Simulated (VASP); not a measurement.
# Mn (Im-3m) in VASP: notebook, part 2 of 2

VASP 6.6.1.

### Step 6. Single point, r2SCAN (11.78 Å³/atom)

This run uses another cell than the first one, of 11.78 Å³/atom.

POSCAR

```
Mn
1.0
   -1.4334280401      1.4334280401      1.4334280401
    1.4334280401     -1.4334280401      1.4334280401
    1.4334280401      1.4334280401     -1.4334280401
Mn
1
Direct
    0.0000000000      0.0000000000      0.0000000000
```

INCAR.step1

```
SYSTEM = Mn
  PREC = Accurate
  ENCUT = 520
  ISMEAR = -1
  SIGMA = 0.1
  LREAL = .False.
  LASPH = .True.
  NELM = 60
  NBANDS = 12
  GGA = PE
  ALGO = Normal
  EDIFF = 1E-4
  LWAVE = .True.
  LCHARG = .False.
```

INCAR.step2

```
SYSTEM = Mn
  PREC = Accurate
  ENCUT = 520
  EDIFF = 1E-7
  ISMEAR = -1
  SIGMA = 0.1
  LREAL = .False.
  LASPH = .True.
  NELM = 60
  ALGO = Normal
  ISIF = 2
  LWAVE = .False.
  LCHARG = .False.
  METAGGA = R2SCAN
  LMIXTAU = .True.
  NBANDS = 12
  ISTART = 1
```

KPOINTS

```
Automatic mesh
0
Gamma
  18 18 18
  0 0 0
```

Potentials or basis: VASP PAW PBE potentials, release 64 (Mn_pv).

Run with:

```console
> cat potpaw_PBE.64/Mn_pv/POTCAR > POTCAR
> cp INCAR.step1 INCAR
> mpirun -np 1 vasp_std > vasp.out
> cp INCAR.step2 INCAR
> mpirun -np 1 vasp_std > vasp.out
```

OUTCAR:

```text
SYSTEM = Mn
   PREC = Accurate
   ENCUT = 520
   EDIFF = 1E-7
   ISMEAR = -1
   LREAL = .False.
   LASPH = .True.
   NELM = 60
   ISIF = 2
   METAGGA = R2SCAN
   ISTART = 1

 ion  position               nearest neighbor table
   1  0.000  0.000  0.000-

  LATTYP: Found a body centered cubic cell.
 ALAT       =     2.8668560802

  Lattice vectors:

 A1 = (  -1.4334280401,   1.4334280401,   1.4334280401)
 A2 = (   1.4334280401,  -1.4334280401,   1.4334280401)
[... 537 lines left out ...]
     11      26.0061      0.00000
     12      29.6063      0.00000

 [... further k-points ...]

------------------------ aborting loop because EDIFF is reached ----------------------------------------

  FORCE on cell =-STRESS in cart. coord.  units (eV):
  Direction    XX          YY          ZZ          XY          YZ          ZX
  --------------------------------------------------------------------------------------
  -------------------------------------------------------------------------------------
  Total       -1.9545016     -1.9545016     -1.9545016     -0.0000000      0.0000000      0.0000000
  in kB     -265.8024287   -265.8024287   -265.8024287     -0.0000000      0.0000000      0.0000000
  external PRESSURE =    -265.8024287 kB  Pullay stress =       0.0000000 kB

 VOLUME and BASIS-vectors are now :
 -----------------------------------------------------------------------------
  energy-cutoff  :      520.00
  volume of cell :       11.78
      direct lattice vectors                 reciprocal lattice vectors
    -1.433428040  1.433428040  1.433428040     0.000000000  0.348814162  0.348814162
     1.433428040 -1.433428040  1.433428040     0.348814162  0.000000000  0.348814162
     1.433428040  1.433428040 -1.433428040     0.348814162  0.348814162  0.000000000

 POSITION                                       TOTAL-FORCE (eV/Angst)
 -----------------------------------------------------------------------------------
      0.00000      0.00000      0.00000         0.000000      0.000000      0.000000
 -----------------------------------------------------------------------------------
    total drift:                                0.000000     -0.000000      0.000000

  FREE ENERGIE OF THE ION-ELECTRON SYSTEM (eV)
  ---------------------------------------------------
  free  energy   TOTEN  =       -14.1405019821 eV

  energy  without entropy=      -14.0703888169  energy(sigma->0) =      -14.10544540
```

OUTCAR.step1:

```text
SYSTEM = Mn
   PREC = Accurate
   ENCUT = 520
   ISMEAR = -1
   LREAL = .False.
   LASPH = .True.
[... 576 lines left out ...]
 -----------------------------------------------------------------------------------
      0.00000      0.00000      0.00000         0.000000     -0.000000     -0.000000
 -----------------------------------------------------------------------------------
    total drift:                                0.000000      0.000000      0.000000

  FREE ENERGIE OF THE ION-ELECTRON SYSTEM (eV)
  ---------------------------------------------------
  free  energy   TOTEN  =        -8.8077184935 eV

  energy  without entropy=       -8.7252675911  energy(sigma->0) =       -8.76649304
```

OSZICAR.step1:

```text
N       E                     dE             d eps       ncg     rms          rms(c)
DAV:   1     0.821390674743E+02    0.82139E+02   -0.78236E+03  4736   0.136E+03
DAV:   2    -0.906129798000E+01   -0.91200E+02   -0.87686E+02  4752   0.317E+02
DAV:   3    -0.105557437325E+02   -0.14944E+01   -0.14883E+01  5064   0.477E+01
DAV:   4    -0.105658914108E+02   -0.10148E-01   -0.10147E-01  5060   0.382E+00
DAV:   5    -0.105660341497E+02   -0.14274E-03   -0.14274E-03  5064   0.450E-01    0.123E+01
DAV:   6    -0.889303321436E+01    0.16730E+01   -0.54185E+00  4776   0.446E+01    0.229E+00
DAV:   7    -0.881900932503E+01    0.74024E-01   -0.26716E-01  4832   0.947E+00    0.930E-01
DAV:   8    -0.880843611464E+01    0.10573E-01   -0.58133E-03  5120   0.123E+00    0.291E-01
DAV:   9    -0.880772992939E+01    0.70619E-03   -0.16680E-03  4776   0.728E-01    0.286E-02
DAV:  10    -0.880771849352E+01    0.11436E-04   -0.14035E-05  2448   0.534E-02
   1 F= -.88077185E+01 E0= -.87664930E+01  d E =-.824509E-01
```

It took 2.6 min on 1 thread of Intel Xeon 8259CL, shared host; peak memory 0.14 GiB.

Results:

- Free energy: -14.1405 eV
- Pressure: -26.6 GPa
- Band gap on the k mesh: zero (an odd number of electrons rules out a gap without spin polarisation)

Caveat: the cell stands under tension; the PAW data sets were made with another functional, which shifts forces and pressure a little; the run has no spin polarisation. Spin polarisation is off, so any magnetic state and its effect on volume and gap are missing.

### Step 7. Overview

| cell | gap on the mesh (eV) | pressure (GPa) |
| --- | --- | --- |
| a = 2.358 Å, angles 109.5°, 1 atom | none | 13.9 |
| a = 2.391 Å, angles 109.5°, 1 atom | none | 0.4 |
| a = 2.422 Å, angles 109.5°, 1 atom | none | -10.6 |
| a = 2.453 Å, angles 109.5°, 1 atom | none | -19.6 |
| a = 2.483 Å, angles 109.5°, 1 atom | none | -26.6 |

Alike in all rows: task single point; level r2SCAN; potentials or basis VASP PAW PBE potentials, release 64 (Mn_pv); no spin polarisation; k mesh 18 × 18 × 18; cutoff (eV) 520; smearing fermi-dirac 0.1 eV.

Caveats: the PAW data sets were made with another functional, which shifts forces and pressure a little; the run has no spin polarisation; the cell stands under tension (at least some runs); the cell stands under pressure (at least some runs).

Total energies depend on the potentials used, so only differences within one code and one set of settings carry meaning.
